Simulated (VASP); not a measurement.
Set up this calculation in VASP 6.6.1, as the native input.

* Task: single point
* Functional: PBE
* Potentials or basis: VASP PAW PBE potentials, release 64 (Si, O)
* Cutoff: 520 eV
* k mesh: 2 × 2 × 2, shifted
* Occupations: gaussian, width 0.02 eV
* Spin: no spin polarisation
* Dipole correction: no
* Further INCAR settings: LREAL = Auto; ALGO = Normal; EDIFF = 1e-06; NBANDS = 89

The structure of Si32O (a cell with a defect) lies in POSCAR:

```
Si32O
1.0
   -5.7769209609      3.3353068718      6.3650226989
    5.7769209609     -3.3353068718      6.3650226989
    3.8512806405      6.6706137437     -6.3650226989
Si O
32 1
Direct
    0.2387927413      0.0722996260      0.2491577885
    0.7385715064      0.5719739261      0.2501562839
    0.1147703915      0.4511053614      0.4950024785
    0.6156390454      0.9487606874      0.5008494016
    0.4822496663      0.3231502288      0.7499268801
    0.9914332868      0.8072300079      0.7489121287
    0.8648597316      0.1987122496     -0.0015349824
    0.3692005619      0.7046111144      1.0041996701
    0.3205204282      0.4860554513      0.2407345353
    0.8321099410      0.9960621348      0.2611173343
    0.2047477149      0.8549082961      0.4949441208
    0.6852455498      0.3657289985      0.4941748057
    0.5770502595      0.7413194615      0.7503786594
    0.0523848476      0.2823464398      0.7528402441
    0.9402988462      0.6263443761      1.0084648515
    0.4643282575      0.1068228823      0.0079187414
    0.4192802754      0.2553656753      0.2404936891
    0.9282342248      0.7661145506      0.2613843649
    0.3082118580      0.6293094357      0.4945323000
    0.7893736995      0.1409361705      0.4947246206
    0.6728812642      0.5098944617      0.7503906222
    0.1994472832     -0.0291706808      0.7528443598
    0.0429933771      0.4021785698      0.0081818321
    0.5670608623      0.8825886437      1.0080366269
    0.5103610484      0.6771476192      0.2493750140
    0.0113722421      0.1782881837      0.2499843269
    0.3852784591      0.0522172884      0.5006672425
    0.8798850831      0.5435130605      0.4947742754
    0.7680744493      0.9268739336      0.7500156962
    0.2574910007      0.4408299890      0.7489252083
    0.1348707839      0.7993700509      1.0043810403
    0.6337568055      0.3000081108     -0.0014535866
    0.1349616163      0.1369913450     -0.2235733156
```

The input as run:

INCAR

```
  PREC = Accurate
  ENCUT = 520
  EDIFF = 1E-6
  ISMEAR = 0
  SIGMA = 0.02
  LREAL = Auto
  LASPH = T
  NELM = 80
  ALGO = Normal
  ISIF = 2
  LWAVE = F
  LCHARG = T
  GGA = PE
  LELF = T
  LVHAR = T
  NBANDS = 89
```

KPOINTS

```
Automatic mesh
0
Gamma
  2 2 2
  0.5 0.5 0.5
```

Potentials or basis: VASP PAW PBE potentials, release 64 (Si, O).

The run is started by

```sh
$ cat potpaw_PBE.64/Si/POTCAR potpaw_PBE.64/O/POTCAR > POTCAR
$ mpirun -np 1 vasp_std > vasp.out
```

Results of the run:

* Pressure: 1.7 GPa
* Largest force: 0.032 eV/Å
* Band gap on the k mesh: 0.90 eV

Wall time 25 min on 1 thread of AMD EPYC 7R43 64-Core Processor (Zen 3), with other jobs on the host, peak memory 0.74 GiB.
